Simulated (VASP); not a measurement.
Input of a VASP 6.6.1 run:

File INCAR:

```
SYSTEM = Rb
ALGO     = Normal         ! electronic algorithm
EDIFF    = 1E-6           ! SCF threshold, eV
ENCUT    = 520            ! plane-wave cutoff, eV
GGA      = CA             ! functional
ISIF     = 2              ! what is computed and relaxed
ISMEAR   = 0              ! smearing method
LASPH    = .True.         ! aspherical terms in the spheres
LCHARG   = .True.         ! write CHGCAR
LELF     = .True.         ! ELF
LREAL    = .False.        ! projectors in reciprocal space
LVHAR    = .True.       
LWAVE    = .False.        ! write WAVECAR
NBANDS   = 20             ! bands
NELM     = 100            ! most SCF steps
PREC     = Accurate       ! precision mode
SIGMA    = 0.1            ! smearing width, eV
```

Contents of KPOINTS:

```
k-points
0
Gamma
  3 3 3
  0 0 0
```

The input POSCAR:

```
Rb
1.0
    2.5376400000      1.4651100000     12.6889000000
   -2.5376400000      1.4651100000     12.6889000000
    0.0000000000     -2.9302100000     12.6889000000
Rb
3
Direct
    0.0028439340      0.0028439340     -0.0056878680
    0.7776200000      0.7776200000      0.7776200000
    0.2223800000      0.2223800000      0.2223800000
```

Potentials or basis: VASP PAW LDA potentials, release 64 (Rb_sv).

The run is started by

```bash
$ cat potpaw_LDA.64/Rb_sv/POTCAR > POTCAR
$ mpirun -np 1 vasp_std > vasp.out
```

Q: Estimate the band gap on the k mesh.

A: Zero (an odd number of electrons rules out a gap without spin polarisation).

Q: Predict the pressure.

A: -0.5 GPa.

Forces in eV/Å, atoms in the order of the input:
```
Rb   0.000 -0.001  0.000
Rb   0.000  0.001  0.002
Rb   0.000  0.001 -0.002
```

Caveat: the k points lie up to 0.48 Å⁻¹ apart, too coarse for converged energies and pressures of a metal.

Time and hardware: the LDA single point behind this (3 atoms in its input) took 5.2 min of wall time on one MPI rank of Intel Xeon Platinum 8488C (Sapphire Rapids). The host was shared, so the time is rough.
